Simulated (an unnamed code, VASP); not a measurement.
Zr4Si3 in VASP and in the unnamed code

```xyz
14
Lattice="-4.0588 4.0588 4.0588 4.0588 -4.0588 4.0588 4.0588 4.0588 -4.0588" Properties=species:S:1:pos:R:3 pbc="T T T"
Zr    1.4772    5.5360   -1.4772
Zr    3.5066    0.5522   -0.5522
Zr   -1.4772    1.4772    5.5360
Zr   -0.5522    3.5066    0.5522
Zr    0.5522    0.5522    0.5522
Zr    5.5360   -1.4772    1.4772
Zr    0.5522   -0.5522    3.5066
Zr    2.5816    2.5816    2.5816
Si    0.0000    2.0294    3.0441
Si    6.0882    1.0147    0.0000
Si    1.0147    0.0000    6.0882
Si    0.0000    6.0882    1.0147
Si    2.0294    3.0441    0.0000
Si    3.0441    0.0000    2.0294
```

Alike in both runs: functional PBE; k mesh 3 × 3 × 3; occupations gaussian, width 0.2 eV; no spin polarisation.

The unnamed code relaxed the structure, and its values are those at the end. VASP's run is a single point on that final structure, the one shown.

|  | VASP | unnamed code |
| --- | --- | --- |
| version | VASP 6.6.1 | unnamed code |
| potentials or method | VASP PAW PBE potentials, release 64 (Zr_sv, Si) | scalar-relativistic, plane waves, PAW |
| plane-wave cutoff (eV) | 520 | 420 |
| valence electrons in the cell | 120 | 120 |

|  | VASP | unnamed code | unnamed code less VASP |
| --- | --- | --- | --- |
| gap on the k mesh at the Fermi level (eV) | none | none | - |
| pressure (GPa) | 0.4 | 0.3 | -0.05 |
| rms of the force components (eV/Å) | 0.006 | 0.005 | -0.0002 |

A gap of «none» marks a metal or a gap that the smearing closes.

The k mesh is coarse, so the values compare programs but aren't converged.

Run times:

|  | VASP | unnamed code |
| --- | --- | --- |
| wall time | not given | 26 s |
| run on | 1 core | 1 thread |
| processor | Intel Xeon 6975P-C (Granite Rapids) | Intel Xeon Platinum 8488C (Sapphire Rapids) |
| launch command | `mpirun -np 1 vasp_std > vasp.out` | `dft run input.yaml --threads 1 --pin off --max-ram 2560MiB --backend cpu --events-out ev --progress --plain --runs-dir out` |

Each time is that of a single run on a shared host, so it is rough. The unnamed code's time covers its whole relaxation, of 5 steps. The unnamed code was a development build. These times show the scale of the cost.
